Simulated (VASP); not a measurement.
# NbSeS in VASP: a series of runs

NbSeS is run at these levels: PBE+D3(BJ), r2SCAN; tasks: single point.

Program: VASP 6.6.1. These are calculated values, not measurements. Logs are shortened: lines on timing, memory, paths and dates and some standing lists are left out, and cuts for length are marked.

**1. The cell of the first run**

The cell holds a slab with vacuum, 3 atoms: a = 3.614 Å, b = 3.614 Å, c = 32.000 Å, α = 90.00°, β = 90.00°, γ = 120.00°.

**2. Single point, PBE+D3(BJ) (biaxial strain +0.070, then relaxed in part)**

INCAR

```
SYSTEM = NbSeS
PREC = Accurate
ENCUT = 400
EDIFF = 1E-6
ISMEAR = 0
SIGMA = 0.1
LREAL = .False.
LASPH = .True.
NELM = 120
ALGO = Normal
ISIF = 2
LWAVE = .False.
LCHARG = .False.
LDIPOL = .True.
IDIPOL = 3
DIPOL = 0.5 0.5 0.500
GGA = PE
IVDW = 12
NBANDS = 20
GGA_COMPAT = .False.
NELMDL = -8
```

KPOINTS

```
Automatic mesh
0
Gamma
  15 15 1
  0 0 0
```

POSCAR

```
NbSeS
1.0
    3.6137848322      0.0000000000      0.0000000000
   -1.8068924161      3.1296294685      0.0000000000
    0.0000000000      0.0000000000     32.0000000000
Nb S Se
1 1 1
Direct
    0.0000000000      0.0000000000      0.5027363273
    0.3333333333      0.6666666667      0.5469994746
    0.3333333333      0.6666666667      0.4502641980
```

Potentials or basis: VASP PAW PBE potentials, release 64 (Nb_sv, S, Se).

Started as:

```
$ cat potpaw_PBE.64/Nb_sv/POTCAR potpaw_PBE.64/S/POTCAR potpaw_PBE.64/Se/POTCAR > POTCAR
$ mpirun -np 1 vasp_std > vasp.out
```

OUTCAR:

```text
SYSTEM = NbSeS
   PREC = Accurate
   ENCUT = 400
   EDIFF = 1E-6
   ISMEAR = 0
   LREAL = .False.
   LASPH = .True.
   NELM = 120
   ISIF = 2
   GGA = PE
   IVDW = 12
   NELMDL = -8
 IVDW          = 12

 ion  position               nearest neighbor table
   1  0.000  0.000  0.503-   2 2.52   2 2.52   2 2.52   3 2.68   3 2.68   3 2.68
   2  0.333  0.667  0.547-   1 2.52   1 2.52   1 2.52
   3  0.333  0.667  0.450-   1 2.68   1 2.68   1 2.68

  LATTYP: Found a hexagonal cell.
 ALAT       =     3.6137848322
 C/A-ratio  =     8.8549820993

  Lattice vectors:

 A1 = (   3.6137848322,   0.0000000000,   0.0000000000)
 A2 = (  -1.8068924161,   3.1296294685,   0.0000000000)
 A3 = (   0.0000000000,   0.0000000000,  32.0000000000)

Analysis of symmetry for initial positions (statically):
=====================================================================
 Subroutine PRICEL returns:
 Original cell was already a primitive cell.

 Routine SETGRP: Setting up the symmetry group for a
 hexagonal supercell.

 Subroutine GETGRP returns: Found  6 space group operations
 (whereof  6 operations were pure point group operations)
 out of a pool of 24 trial point group operations.

The static configuration has the point symmetry C_3v.

Analysis of symmetry for dynamics (positions and initial velocities):
=====================================================================
 Subroutine PRICEL returns:
 Original cell was already a primitive cell.

 Routine SETGRP: Setting up the symmetry group for a
 hexagonal supercell.

 Subroutine GETGRP returns: Found  6 space group operations
 (whereof  6 operations were pure point group operations)
 out of a pool of 24 trial point group operations.

The dynamic configuration has the point symmetry C_3v.

 Subroutine INISYM returns: Found  6 space group operations
 (whereof  6 operations are pure point group operations),
 and found     1 'primitive' translations

----------------------------------------------------------------------------------------

                                     Primitive cell

  volume of cell :     361.9138

  direct lattice vectors                    reciprocal lattice vectors
     3.613784832  0.000000000  0.000000000     0.276718191  0.159763322  0.000000000
    -1.806892416  3.129629469  0.000000000     0.000000000  0.319526644  0.000000000
     0.000000000  0.000000000 32.000000000     0.000000000  0.000000000  0.031250000

  length of vectors
     3.613784832  3.613784832 32.000000000     0.319526644  0.319526644  0.031250000

  position of ions in fractional coordinates (direct lattice)
     0.000000000  0.000000000  0.502736327
     0.333333333  0.666666667  0.546999475
     0.333333333  0.666666667  0.450264198

  ion indices of the primitive-cell ions
   primitive index   ion index
                 1           1
                 2           2
                 3           3

----------------------------------------------------------------------------------------

 KPOINTS: Automatic mesh

Automatic generation of k-mesh.
 Grid dimensions read from file:
 generate k-points for:   15   15    1

 Generating k-lattice:

  Cartesian coordinates                     Fractional coordinates (reciprocal lattice)
     0.018447879  0.010650888  0.000000000     0.066666667  0.000000000  0.000000000
     0.000000000  0.021301776  0.000000000     0.000000000  0.066666667  0.000000000
     0.000000000  0.000000000  0.031250000     0.000000000  0.000000000  1.000000000

  Length of vectors
     0.021301776  0.021301776  0.031250000

  Shift w.r.t. Gamma in fractional coordinates (k-lattice)
     0.000000000  0.000000000  0.000000000

 Subroutine IBZKPT returns following result:
 ===========================================

 Found     27 irreducible k-points:

 Following reciprocal coordinates:
            Coordinates               Weight
  0.000000  0.000000  0.000000      1.000000
  0.066667  0.000000  0.000000      6.000000
  0.133333 -0.000000  0.000000      6.000000
  0.200000  0.000000  0.000000      6.000000
  0.266667 -0.000000  0.000000      6.000000
  0.333333  0.000000  0.000000      6.000000
[... 16 lines left out ...]
  0.333333  0.200000  0.000000     12.000000
  0.400000  0.200000  0.000000      6.000000
 [... further k-points ...]
   k-points           NKPTS =     27   k-points in BZ     NKDIM =     27   number of bands    NBANDS=     20
   number of dos      NEDOS =    301   number of ions     NIONS =      3
   total plane-waves  NPLWV = 120960
   dimension x,y,z NGX =    24 NGY =   24 NGZ =  210
   dimension x,y,z NGXF=    48 NGYF=   48 NGZF=  420
   ions per type =               1   1   1
   NGX,Y,Z   is equivalent  to a cutoff of  11.04, 11.04, 10.91 a.u.
   NGXF,Y,Z  is equivalent  to a cutoff of  22.08, 22.08, 21.82 a.u.
 SYSTEM =  NbSeS
   PREC   = accura    normal or accurate (medium, high low for compatibility)
   ISTART =      0    job   : 0-new  1-cont  2-samecut
   ICHARG =      2    charge: 1-file 2-atom 10-const
   ISPIN  =      1    spin polarized calculation?
   LNONCOLLINEAR =      F non collinear calculations
   LSORBIT =      F    spin-orbit coupling
   LASPH  =      T    aspherical Exc in radial PAW
   ENCUT  =  400.0 eV  29.40 Ry    5.42 a.u.   5.89  5.89 52.18*2*pi/ulx,y,z
   NELM   =    120;   NELMIN=  2; NELMDL= -8     # of ELM steps
   EDIFF  = 0.1E-05   stopping-criterion for ELM
   LREAL  =      F    real-space projection
   EDIFFG = 0.1E-04   stopping-criterion for IOM
   NSW    =      0    number of steps for IOM
   IBRION =     -1    ionic relax: 0-MD 1-quasi-New 2-CG
   NFREE  =      0    steps in history (QN), initial steepest desc. (CG)
   ISIF   =      2    stress and relaxation
   ISYM   =      2    0-nonsym 1-usesym 2-fastsym
   POTIM  = 0.5000    time-step for ionic-motion
   TEBEG  =    0.0;   TEEND  =   0.0 temperature during run
   PSTRESS=    0.0 pullay stress
   NELECT =      25.0000    total number of electrons
   NUPDOWN=      -1.0000    fix difference up-down
   EMIN   =  10.00;   EMAX   =-10.00  energy-range for DOS
   EFERMI =   0.00;   METHOD = LEGACY
   ISMEAR =     0;   SIGMA  =   0.10  broadening in eV -4-tet -1-fermi 0-gaus
   EFERMI_NEDOS =   21; number of points for ismear=-14 and -15
   IALGO  =     38    algorithm
   IMIX   =      4    mixing-type and parameters
     AMIX     =   0.40;   BMIX     =  1.00
     AMIX_MAG =   1.60;   BMIX_MAG =  1.00
  volume/ion in A,a.u.               =     120.64       814.11
  Fermi-wavevector in a.u.,A,eV,Ry     =   0.671717  1.269361  6.139002  0.451204
  Thomas-Fermi vector in A             =   1.747620
   LORBIT       =      0    0 simple, 1 ext, 2 COOP (PROOUT), +10 PAW based schemes
   GGA     = PE    functional components
   LHFCALC =     F    Hartree Fock is set to
   AEXX    =    0.0000 exact exchange contribution
   IVDW    =    12    specifies the selected vdW correction
   LEPSILON=     F    determine dielectric tensor
   LRPA    =     F    only Hartree local field effects (RPA)
 non-spin polarized calculation
 Gauss-broadening in eV      SIGMA  =   0.10
  energy-cutoff  :      400.00
  volume of cell :      361.91
 maximum number of plane-waves:      6616
 NGX is ok and might be reduce to    24
   NGX = 11   NGY = 11   NGZ =105

 dipolmoment           0.000000      0.000000     -0.001200 electrons x Angstroem

 number of electron      25.0000004 magnetization

 dipolmoment           0.000000      0.000000      0.004647 electrons x Angstroem

 Free energy of the ion-electron system (eV)
  ---------------------------------------------------
  ext. energy  EPLUGINS =         0.00000000
  ---------------------------------------------------
  free energy    TOTEN  =       -20.47744756 eV

  energy without entropy =      -20.45503852  energy(sigma->0) =      -20.46624304

 E-fermi :  -3.8220     XC(G=0):  -2.2116

 val. band max:       -3.8268030227   @ k =   0.4000   0.1333   0.0000
 cond. band min:      -3.8180440554   @ k =   0.3333   0.2000   0.0000
 fundamental gap:      0.0087589674
 Fermi energy:        -3.8220259105

 k-point     1 :       0.0000    0.0000    0.0000
  band No.  band energies     occupation
      1     -59.1499      2.00000
      2     -35.1665      2.00000
      3     -35.1302      2.00000
      4     -35.1302      2.00000
      5     -17.1207      2.00000
      6     -15.9173      2.00000
[... 12 lines left out ...]
     19       1.6771      0.00000
     20       1.7703      0.00000

 k-point     2 :       0.0667    0.0000    0.0000
  band No.  band energies     occupation
      1     -59.1494      2.00000
      2     -35.1651      2.00000
      3     -35.1374      2.00000
      4     -35.1318      2.00000
      5     -17.0814      2.00000
      6     -15.9047      2.00000
[... 12 lines left out ...]
     19       1.7581      0.00000
     20       1.8517      0.00000

 k-point     3 :       0.1333   -0.0000    0.0000
  band No.  band energies     occupation
      1     -59.1480      2.00000
      2     -35.1615      2.00000
      3     -35.1572      2.00000
      4     -35.1364      2.00000
      5     -16.9684      2.00000
      6     -15.8684      2.00000
[... 12 lines left out ...]
     19       1.9857      0.00000
     20       2.0976      0.00000

 k-point     4 :       0.2000    0.0000    0.0000
  band No.  band energies     occupation
      1     -59.1459      2.00000
      2     -35.1878      2.00000
      3     -35.1548      2.00000
      4     -35.1432      2.00000
      5     -16.7970      2.00000
      6     -15.8129      2.00000
[... 429 lines left out ...]
 k-point    23 :       0.3333    0.2000    0.0000
  band No.  band energies     occupation
      1     -59.1376      2.00000
      2     -35.2733      2.00000
      3     -35.1982      2.00000
      4     -35.1314      2.00000
      5     -16.0767      2.00000
      6     -15.5558      2.00000
[... 12 lines left out ...]
     19       4.0482      0.00000
     20       4.4544      0.00000

 k-point    24 :       0.4000    0.2000    0.0000
  band No.  band energies     occupation
      1     -59.1372      2.00000
      2     -35.2766      2.00000
      3     -35.2019      2.00000
      4     -35.1302      2.00000
      5     -16.0387      2.00000
      6     -15.5396      2.00000
[... 12 lines left out ...]
     19       4.1408      0.00000
     20       4.6211      0.00000

 [... further k-points ...]

------------------------ aborting loop because EDIFF is reached ----------------------------------------

 vacuum level on the upper side and lower side of the slab       (xc-potential included)         0.030        -0.044

 Edisp (eV)   -0.84598

 E8    (eV) :    -0.3856

  FORCE on cell =-STRESS in cart. coord.  units (eV):
  Direction    XX          YY          ZZ          XY          YZ          ZX
  --------------------------------------------------------------------------------------
  -------------------------------------------------------------------------------------
  Total      -5.15504    -5.15504    -0.10133    -0.00000     0.00000     0.00000
  in kB     -22.82116   -22.82116    -0.44860    -0.00000     0.00000     0.00000
  external pressure =      -15.36 kB  Pullay stress =        0.00 kB

 VOLUME and BASIS-vectors are now :
 -----------------------------------------------------------------------------
  energy-cutoff  :      400.00
  volume of cell :      361.91
      direct lattice vectors                 reciprocal lattice vectors
     3.613784832  0.000000000  0.000000000     0.276718191  0.159763322  0.000000000
    -1.806892416  3.129629469  0.000000000     0.000000000  0.319526644  0.000000000
     0.000000000  0.000000000 32.000000000     0.000000000  0.000000000  0.031250000

 POSITION                                       TOTAL-FORCE (eV/Angst)
 -----------------------------------------------------------------------------------
      0.00000      0.00000     16.08756         0.000000     -0.000000      0.012418
     -0.00000      2.08642     17.50398         0.000000      0.000000     -0.011276
     -0.00000      2.08642     14.40845        -0.000000      0.000000     -0.001142
 -----------------------------------------------------------------------------------
    total drift:                                0.000001     -0.000000      0.000711

  FREE ENERGIE OF THE ION-ELECTRON SYSTEM (eV)
  ---------------------------------------------------
  free  energy   TOTEN  =       -21.3234269820 eV

  energy  without entropy=      -21.3010179378  energy(sigma->0) =      -21.31222246

 vacuum level on the upper side and lower side of the slab         2.076         2.002
```

It took 2.9 min on 1 thread of Intel Xeon 6975P-C (Granite Rapids), shared host; peak memory 0.42 GiB.

Results:

```
Free energy                : -21.3234 eV
Largest force              : 0.012 eV/Å
Band gap on the k mesh     : zero (an odd number of electrons rules out a gap without spin polarisation)
Dispersion energy per atom : -0.282 eV
```

Forces on the atoms (eV/Å):
```
Nb   0.000  0.000  0.012
S    0.000  0.000 -0.011
Se   0.000  0.000 -0.001
```

Levels at points of the mesh, in eV from the Fermi level:
| k point | band 9 | band 10 | band 11 | band 12 | band 13 | band 14 | band 15 | band 16 |
| --- | --- | --- | --- | --- | --- | --- | --- | --- |
| (0.00, 0.00, 0.00) | -2.77 | -1.27 | -1.27 | -0.90 | 1.17 | 2.51 | 2.51 | 2.91 |

Caveat: the cell differs from its parent crystal (biaxial strain +0.070, then relaxed in part).

**3. Single point, r2SCAN**

This run uses another cell than the first one.

POSCAR

```
NbSeS
1.0
    3.3773690020      0.0000000000      0.0000000000
   -1.6886845010      2.9248873537      0.0000000000
    0.0000000000      0.0000000000     32.0000000000
Nb S Se
1 1 1
Direct
    0.0000000000      0.0000000000      0.5023659302
    0.3333333333      0.6666666667      0.5494843918
    0.3333333333      0.6666666667      0.4481496779
```

INCAR.step1

```
PREC     = Accurate       # precision mode
ENCUT    = 440            # plane-wave cutoff, eV
ISMEAR   = 0              # smearing method
SIGMA    = 0.1            # smearing width, eV
LREAL    = F              # projectors in reciprocal space
LASPH    = T              # aspherical terms in the spheres
NELM     = 120            # most SCF steps
LDIPOL   = T            
IDIPOL   = 3            
DIPOL    = 0.5 0.5 0.500
NBANDS   = 20             # bands
GGA      = PE             # functional
ALGO     = Normal         # electronic algorithm
EDIFF    = 1E-5           # SCF threshold, eV
LWAVE    = T              # write WAVECAR
LCHARG   = F              # write CHGCAR
GGA_COMPAT= F            
NELMDL   = -8
```

INCAR.step2

```
PREC     = Accurate       # precision mode
ENCUT    = 440            # plane-wave cutoff, eV
EDIFF    = 1E-6           # SCF threshold, eV
ISMEAR   = 0              # smearing method
SIGMA    = 0.1            # smearing width, eV
LREAL    = F              # projectors in reciprocal space
LASPH    = T              # aspherical terms in the spheres
NELM     = 120            # most SCF steps
ALGO     = Normal         # electronic algorithm
ISIF     = 2              # what is computed and relaxed
LWAVE    = F              # write WAVECAR
LCHARG   = F              # write CHGCAR
LDIPOL   = T            
IDIPOL   = 3            
DIPOL    = 0.5 0.5 0.500
METAGGA  = R2SCAN         # meta-GGA
LMIXTAU  = T            
NBANDS   = 20             # bands
ISTART   = 1            
GGA_COMPAT= F
```

KPOINTS

```
regular mesh
0
Gamma
  15 15 1
```

Potentials or basis: VASP PAW PBE potentials, release 64 (Nb_sv, S, Se).

Started as:

```
$ cat potpaw_PBE.64/Nb_sv/POTCAR potpaw_PBE.64/S/POTCAR potpaw_PBE.64/Se/POTCAR > POTCAR
$ cp INCAR.step1 INCAR
$ mpirun -np 1 vasp_std > vasp.out
$ cp INCAR.step2 INCAR
$ mpirun -np 1 vasp_std > vasp.out
```

It took 10 min on 1 thread of Intel Xeon 6975P-C (Granite Rapids), shared host; peak memory 0.46 GiB.

The run converged. Its results:

| Property | Result |
| --- | --- |
| Free energy | -50.3783 eV |
| Largest force | 0.175 eV/Å |
| Band gap on the k mesh | zero (an odd number of electrons rules out a gap without spin polarisation) |

Forces in eV/Å, atoms in the order of the input:
```
Nb   0.000  0.000 -0.097
S    0.000  0.000 -0.077
Se   0.000  0.000  0.175
```

Levels at points of the mesh, in eV from the Fermi level:
| k point | band 9 | band 10 | band 11 | band 12 | band 13 | band 14 | band 15 | band 16 |
| --- | --- | --- | --- | --- | --- | --- | --- | --- |
| (0.00, 0.00, 0.00) | -2.53 | -1.70 | -1.01 | -1.01 | 0.87 | 3.11 | 3.11 | 3.34 |

Caveat: the PAW data sets were made with another functional, which shifts forces and pressure a little.

The gap in the log of VASP goes by the Fermi energy; the results here count the filled bands.